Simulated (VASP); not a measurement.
# WS2 (n.pb) in VASP: single point with PBEsol

Aim: the single point of WS2 (n.pb) with PBEsol.

All numbers are computed with VASP 6.6.1; they aren't measurements. Logs are shortened: lines on timing, memory, paths and dates and some standing lists are left out, and cuts for length are marked.

## Step 1: The cell of the first run

The cell holds a slab with vacuum, 3 atoms: a = 3.146 Å, b = 3.146 Å, c = 25.329 Å, α = 90.00°, β = 90.00°, γ = 120.00°.

## Step 2: Single point, PBEsol

Input file INCAR:

```
SYSTEM = WS2
ALGO = Normal
DIPOL = 0.5 0.5 0.637
EDIFF = 1E-6
ENCUT = 400
GGA = PS
GGA_COMPAT = .False.
IDIPOL = 3
ISIF = 2
ISMEAR = 0
LASPH = .True.
LCHARG = .False.
LDIPOL = .True.
LREAL = .False.
LWAVE = .False.
NBANDS = 20
NELM = 120
NELMDL = -8
PREC = Accurate
SIGMA = 0.04
```

Input file KPOINTS:

```
k-points
0
Gamma
  12 12 1
  0 0 0
```

Input file POSCAR:

```
WS2
1.0
    3.1456658255      0.0000000000      0.0000000000
   -1.5728329127      2.7242265167      0.0000000000
    0.0000000000      0.0000000000     25.3286081210
S W
2 1
Direct
    0.6666666667      0.3333333333      0.5741047891
    0.6666666667      0.3333333333      0.6993248542
    0.0000000000      1.0000000000      0.6376431620
```

Potentials or basis: VASP PAW PBE potentials, release 64 (S, W_sv).

Launch:

```console
> cat potpaw_PBE.64/S/POTCAR potpaw_PBE.64/W_sv/POTCAR > POTCAR
> mpirun -np 1 vasp_std > vasp.out
```

OUTCAR:

```text
SYSTEM = WS2
   EDIFF = 1E-6
   ENCUT = 400
   GGA = PS
   ISIF = 2
   ISMEAR = 0
   LASPH = .True.
   LREAL = .False.
   NELM = 120
   NELMDL = -8
   PREC = Accurate

 ion  position               nearest neighbor table
   1  0.667  0.333  0.574-   3 2.43   3 2.43   3 2.43
   2  0.667  0.333  0.699-   3 2.40   3 2.40   3 2.40
   3  0.000  0.000  0.638-   2 2.40   2 2.40   2 2.40   1 2.43   1 2.43   1 2.43

  LATTYP: Found a hexagonal cell.
 ALAT       =     3.1456658255
 C/A-ratio  =     8.0519068223

  Lattice vectors:

 A1 = (   3.1456658255,   0.0000000000,   0.0000000000)
 A2 = (  -1.5728329127,   2.7242265167,   0.0000000000)
 A3 = (   0.0000000000,   0.0000000000,  25.3286081210)

Analysis of symmetry for initial positions (statically):
=====================================================================
 Subroutine PRICEL returns:
 Original cell was already a primitive cell.

 Routine SETGRP: Setting up the symmetry group for a
 hexagonal supercell.

 Subroutine GETGRP returns: Found  6 space group operations
 (whereof  6 operations were pure point group operations)
 out of a pool of 24 trial point group operations.

The static configuration has the point symmetry C_3v.

Analysis of symmetry for dynamics (positions and initial velocities):
=====================================================================
 Subroutine PRICEL returns:
 Original cell was already a primitive cell.

 Routine SETGRP: Setting up the symmetry group for a
 hexagonal supercell.

 Subroutine GETGRP returns: Found  6 space group operations
 (whereof  6 operations were pure point group operations)
 out of a pool of 24 trial point group operations.

The dynamic configuration has the point symmetry C_3v.

 Subroutine INISYM returns: Found  6 space group operations
 (whereof  6 operations are pure point group operations),
 and found     1 'primitive' translations

----------------------------------------------------------------------------------------

                                     Primitive cell

  volume of cell :     217.0537

  direct lattice vectors                    reciprocal lattice vectors
     3.145665826  0.000000000  0.000000000     0.317897722  0.183538335  0.000000000
    -1.572832913  2.724226517  0.000000000     0.000000000  0.367076671  0.000000000
     0.000000000  0.000000000 25.328608121     0.000000000  0.000000000  0.039481048

  length of vectors
     3.145665826  3.145665825 25.328608121     0.367076671  0.367076671  0.039481048

  position of ions in fractional coordinates (direct lattice)
     0.666666667  0.333333333  0.574104789
     0.666666667  0.333333333  0.699324854
     0.000000000  0.000000000  0.637643162

  ion indices of the primitive-cell ions
   primitive index   ion index
                 1           1
                 2           2
                 3           3

----------------------------------------------------------------------------------------

 KPOINTS: k-points

Automatic generation of k-mesh.
 Grid dimensions read from file:
 generate k-points for:   12   12    1

 Generating k-lattice:

  Cartesian coordinates                     Fractional coordinates (reciprocal lattice)
     0.026491477  0.015294861  0.000000000     0.083333333  0.000000000  0.000000000
     0.000000000  0.030589723  0.000000000     0.000000000  0.083333333  0.000000000
     0.000000000  0.000000000  0.039481048     0.000000000  0.000000000  1.000000000

  Length of vectors
     0.030589723  0.030589723  0.039481048

  Shift w.r.t. Gamma in fractional coordinates (k-lattice)
     0.000000000  0.000000000  0.000000000

 Subroutine IBZKPT returns following result:
 ===========================================

 Found     19 irreducible k-points:

 Following reciprocal coordinates:
            Coordinates               Weight
  0.000000  0.000000  0.000000      1.000000
  0.083333  0.000000  0.000000      6.000000
  0.166667  0.000000  0.000000      6.000000
  0.250000  0.000000  0.000000      6.000000
  0.333333  0.000000  0.000000      6.000000
  0.416667  0.000000  0.000000      6.000000
[... 11 lines left out ...]
  0.333333  0.250000  0.000000     12.000000
  0.333333  0.333333  0.000000      2.000000
   k-points           NKPTS =     19   k-points in BZ     NKDIM =     19   number of bands    NBANDS=     20
   number of dos      NEDOS =    301   number of ions     NIONS =      3
   total plane-waves  NPLWV =  96768
   dimension x,y,z NGX =    24 NGY =   24 NGZ =  168
   dimension x,y,z NGXF=    48 NGYF=   48 NGZF=  336
   ions per type =               2   1
   NGX,Y,Z   is equivalent  to a cutoff of  12.68, 12.68, 11.03 a.u.
   NGXF,Y,Z  is equivalent  to a cutoff of  25.37, 25.37, 22.05 a.u.
 SYSTEM =  WS2
   PREC   = accura    normal or accurate (medium, high low for compatibility)
   ISTART =      0    job   : 0-new  1-cont  2-samecut
   ICHARG =      2    charge: 1-file 2-atom 10-const
   ISPIN  =      1    spin polarized calculation?
   LNONCOLLINEAR =      F non collinear calculations
   LSORBIT =      F    spin-orbit coupling
   LASPH  =      T    aspherical Exc in radial PAW
   ENCUT  =  400.0 eV  29.40 Ry    5.42 a.u.   5.13  5.13 41.30*2*pi/ulx,y,z
   NELM   =    120;   NELMIN=  2; NELMDL= -8     # of ELM steps
   EDIFF  = 0.1E-05   stopping-criterion for ELM
   LREAL  =      F    real-space projection
   EDIFFG = 0.1E-04   stopping-criterion for IOM
   NSW    =      0    number of steps for IOM
   IBRION =     -1    ionic relax: 0-MD 1-quasi-New 2-CG
   NFREE  =      0    steps in history (QN), initial steepest desc. (CG)
   ISIF   =      2    stress and relaxation
   ISYM   =      2    0-nonsym 1-usesym 2-fastsym
   POTIM  = 0.5000    time-step for ionic-motion
   TEBEG  =    0.0;   TEEND  =   0.0 temperature during run
   PSTRESS=    0.0 pullay stress
   NELECT =      26.0000    total number of electrons
   NUPDOWN=      -1.0000    fix difference up-down
   EMIN   =  10.00;   EMAX   =-10.00  energy-range for DOS
   EFERMI =   0.00;   METHOD = LEGACY
   ISMEAR =     0;   SIGMA  =   0.04  broadening in eV -4-tet -1-fermi 0-gaus
   EFERMI_NEDOS =   21; number of points for ismear=-14 and -15
   IALGO  =     38    algorithm
   IMIX   =      4    mixing-type and parameters
     AMIX     =   0.40;   BMIX     =  1.00
     AMIX_MAG =   1.60;   BMIX_MAG =  1.00
  volume/ion in A,a.u.               =      72.35       488.25
  Fermi-wavevector in a.u.,A,eV,Ry     =   0.807006  1.525021  8.860918  0.651259
  Thomas-Fermi vector in A             =   1.915545
   LORBIT       =      0    0 simple, 1 ext, 2 COOP (PROOUT), +10 PAW based schemes
   GGA     = PS    functional components
   LHFCALC =     F    Hartree Fock is set to
   AEXX    =    0.0000 exact exchange contribution
   IVDW    =     0    specifies the selected vdW correction
   LEPSILON=     F    determine dielectric tensor
   LRPA    =     F    only Hartree local field effects (RPA)
 non-spin polarized calculation
 Gauss-broadening in eV      SIGMA  =   0.04
  energy-cutoff  :      400.00
  volume of cell :      217.05
 maximum number of plane-waves:      3962
 NGX is ok and might be reduce to    24
   NGX = 11   NGY = 11   NGZ = 83

 dipolmoment           0.000000      0.000000     -0.001357 electrons x Angstroem

 number of electron      25.9999998 magnetization

 dipolmoment           0.000000      0.000000      0.001138 electrons x Angstroem

 Free energy of the ion-electron system (eV)
  ---------------------------------------------------
  ext. energy  EPLUGINS =         0.00000000
  ---------------------------------------------------
  free energy    TOTEN  =       -25.23233769 eV

  energy without entropy =      -25.23233769  energy(sigma->0) =      -25.23233769

 E-fermi :  -2.2123     XC(G=0):  -3.1082

 val. band max:       -2.6286267480   @ k =   0.3333   0.3333   0.0000
 cond. band min:      -0.6884579339   @ k =   0.1667   0.1667   0.0000
 fundamental gap:      1.9401688140
 Fermi energy:        -2.2123129278

 k-point     1 :       0.0000    0.0000    0.0000
  band No.  band energies     occupation
      1     -76.5675      2.00000
      2     -40.8360      2.00000
      3     -40.6369      2.00000
      4     -40.6369      2.00000
      5     -17.4599      2.00000
      6     -15.8401      2.00000
[... 12 lines left out ...]
     19       2.7636      0.00000
     20       3.0165      0.00000

 k-point     2 :       0.0833    0.0000    0.0000
  band No.  band energies     occupation
      1     -76.5662      2.00000
      2     -40.8314      2.00000
      3     -40.6627      2.00000
      4     -40.6429      2.00000
      5     -17.3398      2.00000
      6     -15.7933      2.00000
[... 12 lines left out ...]
     19       2.9061      0.00000
     20       3.2849      0.00000

 k-point     3 :       0.1667    0.0000    0.0000
  band No.  band energies     occupation
      1     -76.5625      2.00000
      2     -40.8187      2.00000
      3     -40.7328      2.00000
      4     -40.6592      2.00000
      5     -16.9971      2.00000
      6     -15.6602      2.00000
[... 12 lines left out ...]
     19       3.3182      0.00000
     20       3.7635      0.00000

 k-point     4 :       0.2500    0.0000    0.0000
  band No.  band energies     occupation
      1     -76.5576      2.00000
      2     -40.8273      2.00000
      3     -40.8012      2.00000
      4     -40.6814      2.00000
      5     -16.4859      2.00000
      6     -15.4634      2.00000
[... 12 lines left out ...]
     19       3.9528      0.00000
     20       4.4210      0.00000

 k-point     5 :       0.3333    0.0000    0.0000
  band No.  band energies     occupation
      1     -76.5526      2.00000
      2     -40.9201      2.00000
      3     -40.7838      2.00000
      4     -40.7035      2.00000
      5     -15.9036      2.00000
      6     -15.2442      2.00000
[... 12 lines left out ...]
     19       4.6134      0.00000
     20       4.7586      0.00000

 k-point     6 :       0.4167    0.0000    0.0000
  band No.  band energies     occupation
      1     -76.5490      2.00000
      2     -40.9872      2.00000
      3     -40.7710      2.00000
      4     -40.7197      2.00000
      5     -15.4096      2.00000
      6     -15.0625      2.00000
[... 12 lines left out ...]
     19       4.8566      0.00000
     20       5.0155      0.00000

 k-point     7 :       0.5000    0.0000    0.0000
  band No.  band energies     occupation
      1     -76.5477      2.00000
      2     -41.0116      2.00000
      3     -40.7663      2.00000
      4     -40.7255      2.00000
      5     -15.2112      2.00000
      6     -14.9863      2.00000
[... 12 lines left out ...]
     19       4.9523      0.00000
     20       5.2184      0.00000
[... 162 lines left out ...]
 k-point    15 :       0.3333    0.1667    0.0000
  band No.  band energies     occupation
      1     -76.5477      2.00000
      2     -40.9649      2.00000
      3     -40.7742      2.00000
      4     -40.7663      2.00000
      5     -15.2355      2.00000
      6     -14.9698      2.00000
[... 12 lines left out ...]
     19       5.6208      0.00000
     20       5.8778      0.00000

 k-point    16 :       0.4167    0.1667    0.0000
  band No.  band energies     occupation
      1     -76.5465      2.00000
      2     -40.9811      2.00000
      3     -40.7845      2.00000
      4     -40.7622      2.00000
      5     -15.0654      2.00000
      6     -14.8923      2.00000
[... 12 lines left out ...]
     19       5.9723      0.00000
     20       6.5982      0.00000

 k-point    17 :       0.2500    0.2500    0.0000
  band No.  band energies     occupation
      1     -76.5477      2.00000
      2     -40.9427      2.00000
      3     -40.7971      2.00000
      4     -40.7663      2.00000
      5     -15.2436      2.00000
      6     -14.9640      2.00000
[... 12 lines left out ...]
     19       5.4340      0.00000
     20       5.9087      0.00000

 k-point    18 :       0.3333    0.2500    0.0000
  band No.  band energies     occupation
      1     -76.5458      2.00000
      2     -40.9470      2.00000
      3     -40.8350      2.00000
      4     -40.7599      2.00000
      5     -14.9832      2.00000
      6     -14.8325      2.00000
[... 12 lines left out ...]
     19       5.1557      0.00000
     20       6.5278      0.00000

 k-point    19 :       0.3333    0.3333    0.0000
  band No.  band energies     occupation
      1     -76.5452      2.00000
      2     -40.9165      2.00000
      3     -40.8812      2.00000
      4     -40.7576      2.00000
      5     -14.8978      2.00000
      6     -14.7688      2.00000
[... 12 lines left out ...]
     19       4.5596      0.00000
     20       6.7164      0.00000

------------------------ aborting loop because EDIFF is reached ----------------------------------------

 vacuum level on the upper side and lower side of the slab       (xc-potential included)         0.001        -0.022

  FORCE on cell =-STRESS in cart. coord.  units (eV):
  Direction    XX          YY          ZZ          XY          YZ          ZX
  --------------------------------------------------------------------------------------
  -------------------------------------------------------------------------------------
  Total       -0.3715920     -0.3715920     -1.1396124     -0.0000000      0.0000000     -0.0000000
  in kB       -2.7428993     -2.7428993     -8.4120263     -0.0000000      0.0000000     -0.0000000
  external PRESSURE =      -4.6326083 kB  Pullay stress =       0.0000000 kB

 VOLUME and BASIS-vectors are now :
 -----------------------------------------------------------------------------
  energy-cutoff  :      400.00
  volume of cell :      217.05
      direct lattice vectors                 reciprocal lattice vectors
     3.145665826  0.000000000  0.000000000     0.317897722  0.183538335  0.000000000
    -1.572832913  2.724226517  0.000000000     0.000000000  0.367076671  0.000000000
     0.000000000  0.000000000 25.328608121     0.000000000  0.000000000  0.039481048

 POSITION                                       TOTAL-FORCE (eV/Angst)
 -----------------------------------------------------------------------------------
      1.57283      0.90808     14.54128        -0.000000     -0.000000      0.723915
      1.57283      0.90808     17.71293         0.000000      0.000000      0.032212
      0.00000      0.00000     16.15061         0.000000     -0.000000     -0.756127
 -----------------------------------------------------------------------------------
    total drift:                               -0.000000      0.000000      0.000440

  FREE ENERGIE OF THE ION-ELECTRON SYSTEM (eV)
  ---------------------------------------------------
  free  energy   TOTEN  =       -25.2323376902 eV

  energy  without entropy=      -25.2323376902  energy(sigma->0) =      -25.23233769

 vacuum level on the upper side and lower side of the slab         3.048         3.023
```

Wall time 3.5 min (1 thread of AMD EPYC 7R13, shared host); peak memory 0.28 GiB.

Results:

| Item | Value |
| --- | --- |
| Free energy | -25.2323 eV |
| Largest force | 0.756 eV/Å |
| Band gap on the k mesh | 1.94 eV, indirect (least direct gap 1.99 eV) |

Forces on the atoms (eV/Å):
```
S    0.000  0.000  0.724
S    0.000  0.000  0.032
W    0.000  0.000 -0.756
```

Levels at points of the mesh, in eV from the valence-band top:
```tsv
k point	band 10	band 11	band 12	band 13	band 14	band 15	band 16	band 17
(0.00, 0.00, 0.00)	-2.26	-1.49	-1.49	-0.21	2.93	2.93	3.14	3.14
(0.50, 0.00, 0.00)	-3.36	-2.25	-1.14	-0.98	3.02	3.38	4.03	4.76
```

Caveat: the PAW data sets were made with another functional, which shifts forces and pressure a little; spin-orbit coupling is left out, which moves the levels of the heavy elements.
